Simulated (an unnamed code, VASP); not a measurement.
**Ga2O3: VASP beside the unnamed code**

```
CELL_PARAMETERS angstrom
2.99095 0.00000 0.00000
-1.49547 2.59024 0.00000
0.00000 0.00000 6.84581
ATOMIC_POSITIONS crystal
Ga 0.33333 0.66667 0.20392
Ga 0.66667 0.33333 0.79608
O 0.00000 0.00000 0.00000
O 0.33333 0.66667 0.69160
O 0.66667 0.33333 0.30840
```

Alike in both runs: task single point; functional PBE; k mesh 12 × 12 × 4; occupations fermi-dirac, width 0.02 eV; no spin polarisation.

```csv
,VASP,unnamed code
version,VASP 6.6.1,unnamed code
potentials or method,"VASP PAW PBE potentials, release 64 (Ga_d, O)","plane waves, PAW"
plane-wave cutoff (eV),520,420
valence electrons in the cell,44,44
```

VASP gave:

* gap on the k mesh at the Fermi level (eV): 2.49
* pressure (GPa): 9.0
* traceless stress, the component that is largest in VASP (GPa): -2.16
* rms of the force components (eV/Å): 0.186

Q: What did the unnamed code give for the same quantities?

A: gap on the k mesh at the Fermi level (eV): 2.51; pressure (GPa): 8.3; traceless stress, the component that is largest in VASP (GPa): -1.74; rms of the force components (eV/Å): 0.184.

Atom by atom the forces differ by 0.015 eV/Å (rms over components).

How long it took:

- unnamed code: 3.3 s of wall time on 2 threads of an AMD EPYC 7R13 (Zen 3), started by `dft run input.yaml --threads 2 --pin off --max-ram 20275MiB --backend cpu --events-out ev --progress --plain --runs-dir out`.

Each time is that of a single run on a host shared with other jobs, which can slow it. A run may also have computed things that aren't shown. The unnamed code was a development build.
